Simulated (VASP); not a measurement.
Write the native input for VASP 6.6.1 that does the following.

- Task: single point
- Functional: PBE
- Potentials or basis: VASP PAW PBE potentials, release 64 (Mg, S)
- Cutoff: 600 eV
- k mesh: 4 × 4 × 4
- Occupations: gaussian, width 0.2 eV
- Spin: no spin polarisation
- Dipole correction: no
- Further INCAR settings: ALGO = Normal; EDIFF = 1e-06; NBANDS = 15

The structure of Mg4S lies in POSCAR:

```
Mg4S
1.0
    4.9348692286      0.0000000000      0.0000000000
    0.0000000000      4.9348692286      0.0000000000
    0.0000000000      0.0000000000      4.9348692286
Mg S
4 1
Direct
    0.0000000000      0.5000000000      0.5000000000
    0.5000000000      0.5000000000      0.0000000000
    0.5000000000      0.0000000000      0.5000000000
    0.0000000000      0.0000000000      0.0000000000
    0.5000000000      0.5000000000      0.5000000000
```

The cell was generated, and may not be a known phase.

The input as run:

INCAR

```
SYSTEM = Mg4S
  PREC = Accurate
  ENCUT = 600
  EDIFF = 1E-6
  ISMEAR = 0
  SIGMA = 0.2
  LREAL = .FALSE.
  LASPH = .TRUE.
  NELM = 120
  ALGO = Normal
  ISIF = 2
  LWAVE = .FALSE.
  LCHARG = .TRUE.
  GGA = PE
  LELF = .TRUE.
  LVHAR = .TRUE.
  NBANDS = 15
  GGA_COMPAT = .FALSE.
```

KPOINTS

```
Automatic mesh
0
G
  4 4 4
  0 0 0
```

Potentials or basis: VASP PAW PBE potentials, release 64 (Mg, S).

Command:

```bash
$ cat potpaw_PBE.64/Mg/POTCAR potpaw_PBE.64/S/POTCAR > POTCAR
$ mpirun -np 1 vasp_std > vasp.out
```

It gave:

| Property | Result |
| --- | --- |
| Pressure | 0.1 GPa |
| Band gap on the k mesh | zero (bands 7 and 8 overlap by 2.04 eV) |

Wall time 48 s on 1 thread of Intel Xeon 8481C, with other jobs on the host, peak memory 0.23 GiB.
